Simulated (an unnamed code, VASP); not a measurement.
**Rb3LuBe2: VASP beside the unnamed code**

```
CELL_PARAMETERS angstrom
4.12222 0.00000 0.00000
0.00000 4.12222 0.00000
0.00000 0.00000 9.04280
ATOMIC_POSITIONS crystal
Rb 0.50000 0.50000 0.00000
Rb 0.00000 0.50000 0.37740
Rb 0.50000 0.00000 0.62260
Lu 0.00000 0.00000 0.00000
Be 0.00000 0.50000 0.73723
Be 0.50000 0.00000 0.26277
```

Change from the starting cell: species swapped into the Hf2CuSb3 type (P-4m2, No. 115).

Alike in both runs: task relaxation of cell and atoms; functional PBE; k mesh 4 × 4 × 2; occupations gaussian, width 0.1 eV; no spin polarisation.

|  | VASP | unnamed code |
| --- | --- | --- |
| version | VASP 6.6.1 | unnamed code |
| potentials or method | VASP PAW PBE potentials, release 64 (Rb_sv, Lu, Be), cutoff 600 eV | scalar-relativistic, plane waves, PAW |
| valence electrons in the cell | 56 | 56 |

VASP gave:

* gap on the k mesh at the Fermi level, each at its own relaxed structure (eV): none
* relaxed volume (Å³/atom): 41.64
* relaxed length of the cell vector where the two differ most in proportion (Å): 8.636

**Question.** Which values does the unnamed code return?

**Answer.** gap on the k mesh at the Fermi level, each at its own relaxed structure (eV): none; relaxed volume (Å³/atom): 40.80; relaxed length of the cell vector where the two differ most in proportion (Å): 8.570.

A gap of «none» marks a metal or a gap that the smearing closes.

The k mesh is coarse, so the values compare programs but aren't converged. Neither program's run includes spin-orbit coupling. Noted on VASP's run: the volume moved by over 15 %.

Run times:

- unnamed code: 106 s of wall time on 1 thread of an Intel Xeon 6975P-C (Granite Rapids), started by `dft run input.yaml --threads 1 --pin off --max-ram 2560MiB --backend cpu --events-out ev --progress --plain --runs-dir out`.

Each time is that of a single run on a host shared with other jobs, which can slow it. The unnamed code's time covers its whole relaxation, of 11 steps. The unnamed code was a development build.
